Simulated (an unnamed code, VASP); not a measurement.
H: VASP beside the unnamed code

File INCAR:

```
PREC = Accurate
ENCUT = 600
EDIFF = 1E-7
ISMEAR = -1
SIGMA = 0.05
LREAL = False
LASPH = True
NELM = 80
ALGO = Normal
ISIF = 3
LWAVE = False
LCHARG = False
GGA = PS
IBRION = 2
NSW = 60
EDIFFG = -0.01
```

The input KPOINTS:

```
regular mesh
0
Gamma
  11 11 11
```

File POSCAR:

```
H
1.0
   -1.6915344700      1.6915344700      2.0584739900
    1.6915344700     -1.6915344700      2.0584739900
    1.6915344700      1.6915344700     -2.0584739900
H
2
Direct
    0.0901377100      0.0901377100      0.0000000000
    0.9098622900      0.9098622900      0.0000000000
```

The input input.yaml:

```yaml
crystal:
  lattice:
    - [-1.69153447, 1.69153447, 2.05847399]
    - [1.69153447, -1.69153447, 2.05847399]
    - [1.69153447, 1.69153447, -2.05847399]
  atoms:
    - { symbol: H, position: [0.09013771, 0.09013771, 0.0] }
    - { symbol: H, position: [0.90986229, 0.90986229, 0.0] }
hamiltonian:
  xc: pbesol
  pseudopotentials: { kind: paw }
kpoints:
  mp_grid: { grid: [11, 11, 11] }
scf:
  occupations: { method: fermi_dirac, width: 0.05 }
output:
  forces: true
  stress: true
  eigenvalues: true
relax:
  f_tol: 0.01
  max_steps: 40
  cell: { stress_tol: 0.05 }
```

Alike in both runs: task relaxation of cell and atoms; functional PBEsol; k mesh 11 × 11 × 11; occupations fermi-dirac, width 0.05 eV; no spin polarisation.

|  | VASP | unnamed code |
| --- | --- | --- |
| version | VASP 6.6.1 | unnamed code |
| potentials or method | VASP PAW PBE potentials, release 64 (H) | unnamed-code PAW |
| plane-wave cutoff (eV) | 600 | 420 |
| valence electrons in the cell | 2 | 2 |

The unnamed code gave:

```
gap on the k mesh at the Fermi level, each at its own relaxed structure (eV) : 9.03
relaxed volume (Å³/atom)                                                     : 13.97
relaxed cell length with the largest relative difference (Å)                 : 3.350
```

Which values does VASP return?

gap on the k mesh at the Fermi level, each at its own relaxed structure (eV): 8.68; relaxed volume (Å³/atom): 11.81; relaxed cell length with the largest relative difference (Å): 3.160.

VASP's potentials were made for PBE, not for PBEsol. One of these differences is far larger than is usual between the two programs; its cause wasn't traced.

Noted on the unnamed code's run: the volume moved by over 15 %; odd divisions of the mesh miss points on the zone boundary, where band edges often lie, so the gap on the mesh can be too wide; the plane-wave basis is chosen anew once the cell has moved, so the energies of steps on either side of that aren't comparable.

Run times:

- unnamed code: 7.8 s of wall time on 2 threads of an Arm Neoverse V2, started by `dft run input.yaml --threads 2 --pin off --max-ram 5632MiB --backend cpu --events-out ev --progress --plain --runs-dir out`.

Each run was timed once on a shared host, so it is rough. The unnamed code's time covers its whole relaxation, of 14 steps. The unnamed code was a development build. These times show the scale of the cost.
